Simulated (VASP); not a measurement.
Input of a VASP 6.6.1 run:

The input INCAR:

```
SYSTEM = Zn
PREC = Accurate
ENCUT = 500
EDIFF = 1E-6
ISMEAR = -1
SIGMA = 0.1
LREAL = .FALSE.
LASPH = .TRUE.
NELM = 120
ALGO = Normal
ISIF = 2
LWAVE = .FALSE.
LCHARG = .FALSE.
GGA = PS
NBANDS = 19
GGA_COMPAT = .FALSE.
```

Contents of KPOINTS:

```
regular mesh
0
G
  23 23 11
  0 0 0
```

Contents of POSCAR:

```
Zn
1.0
    2.6090949472      0.0000000000      0.0000000000
   -1.3045474736      2.2595425052      0.0000000000
    0.0000000000      0.0000000000      4.7999821304
Zn
2
Direct
    0.3333333333      0.6666666667      0.2500000000
    0.6666666667      0.3333333333      0.7500000000
```

Potentials or basis: VASP PAW PBE potentials, release 64 (Zn).

Launch:

```sh
$ cat potpaw_PBE.64/Zn/POTCAR > POTCAR
$ mpirun -np 1 vasp_std > vasp.out
```

Task: Estimate the band gap on the k mesh.

Result: Zero (bands 12 and 13 overlap by 4.57 eV).

Task: Estimate the pressure.

Result: 0.6 GPa.

Stress tensor (GPa, compression positive):
```
0.73 0.00 0.00
0.00 0.73 0.00
0.00 0.00 0.25
```

Caveat: the PAW data sets were made with another functional, which shifts forces and pressure a little.

The PBEsol single point behind this (2 atoms in its input) took 2.3 min on one MPI rank of Intel Xeon (Emerald Rapids). The host was shared with other jobs, which can slow a run.
